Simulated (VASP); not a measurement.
A run of VASP 6.6.1:

The input INCAR:

```
SYSTEM = In27As26S
PREC     = Accurate       ! precision mode
ENCUT    = 520            ! plane-wave cutoff, eV
EDIFF    = 1E-7           ! SCF threshold, eV
ISMEAR   = -1             ! smearing method
SIGMA    = 0.01           ! smearing width, eV
LREAL    = Auto         
LASPH    = .TRUE.         ! aspherical terms in the spheres
NELM     = 60             ! most SCF steps
ALGO     = Normal         ! electronic algorithm
ISIF     = 2              ! what is computed and relaxed
LWAVE    = .FALSE.        ! write WAVECAR
LCHARG   = .FALSE.        ! write CHGCAR
GGA      = PE             ! functional
NELECT   = 486.0        
NBANDS   = 276            ! bands
LUSENCCL = .FALSE.
```

KPOINTS

```
regular mesh
0
G
  2 2 2
  0 0 0
```

POSCAR

```
In27As26S
1.0
    0.0000000000      9.0540000000      9.0540000000
    9.0540000000      0.0000000000      9.0540000000
    9.0540000000      9.0540000000      0.0000000000
In S As
27 1 26
Direct
   -0.0008898571     -0.0008898571     -0.0008898571
   -0.0008898571     -0.0008898571      0.3360029047
   -0.0003935889     -0.0003935889      0.6670602556
   -0.0008898571      0.3360029047     -0.0008898571
   -0.0010949079      0.3341731278      0.3341731278
   -0.0010949079      0.3341731278      0.6660819856
   -0.0003935889      0.6670602556     -0.0003935889
   -0.0010949079      0.6660819856      0.3341731278
   -0.0003935889      0.6670602556      0.6670602556
    0.3360029047     -0.0008898571     -0.0008898571
    0.3341731278     -0.0010949079      0.3341731278
    0.3341731278     -0.0010949079      0.6660819856
    0.3341731278      0.3341731278     -0.0010949079
    0.3333333333      0.3333333333      0.3333333333
    0.3341731278      0.3341731278      0.6660819856
    0.3341731278      0.6660819856     -0.0010949079
    0.3341731278      0.6660819856      0.3341731278
    0.3335240065      0.6666031089      0.6666031089
    0.6670602556     -0.0003935889     -0.0003935889
    0.6660819856     -0.0010949079      0.3341731278
    0.6670602556     -0.0003935889      0.6670602556
    0.6660819856      0.3341731278     -0.0010949079
    0.6660819856      0.3341731278      0.3341731278
    0.6666031089      0.3335240065      0.6666031089
    0.6670602556      0.6670602556     -0.0003935889
    0.6666031089      0.6666031089      0.3335240065
    0.6666031089      0.6666031089      0.6666031089
    0.0833333333      0.0833333333      0.0833333333
    0.0842326088      0.0842326088      0.4152923796
    0.0842326088      0.0842326088      0.7495757362
    0.0842326088      0.4152923796      0.0842326088
    0.0837107639      0.4165408565      0.4165408565
    0.0842326088      0.4152923796      0.7495757362
    0.0842326088      0.7495757362      0.0842326088
    0.0842326088      0.7495757362      0.4152923796
    0.0837769633      0.7498521234      0.7498521234
    0.4152923796      0.0842326088      0.0842326088
    0.4165408565      0.0837107639      0.4165408565
    0.4152923796      0.0842326088      0.7495757362
    0.4165408565      0.4165408565      0.0837107639
    0.4165408565      0.4165408565      0.4165408565
    0.4169956393      0.4169956393      0.7496710273
    0.4152923796      0.7495757362      0.0842326088
    0.4169956393      0.7496710273      0.4169956393
    0.4169956393      0.7496710273      0.7496710273
    0.7495757362      0.0842326088      0.0842326088
    0.7495757362      0.0842326088      0.4152923796
    0.7498521234      0.0837769633      0.7498521234
    0.7495757362      0.4152923796      0.0842326088
    0.7496710273      0.4169956393      0.4169956393
    0.7496710273      0.4169956393      0.7496710273
    0.7498521234      0.7498521234      0.0837769633
    0.7496710273      0.7496710273      0.4169956393
    0.7498521234      0.7498521234      0.7498521234
```

Potentials or basis: VASP PAW PBE potentials, release 64 (In_d, S, As).

The run is started by

```bash
$ cat potpaw_PBE.64/In_d/POTCAR potpaw_PBE.64/S/POTCAR potpaw_PBE.64/As/POTCAR > POTCAR
$ mpirun -np 1 vasp_std > vasp.out
```

Hardware: 1 × NVIDIA H100 80GB with 1 thread of AMD EPYC 7R13 Processor (Zen 3), on a shared host.

Task: Estimate the wall time of this run.

Result: It took 4.3 min on 1 × NVIDIA H100 80GB with 1 thread of AMD EPYC 7R13 Processor (Zen 3) (shared host), peak memory 2.6 GiB. Counts: scf iterations 19, k points 3.
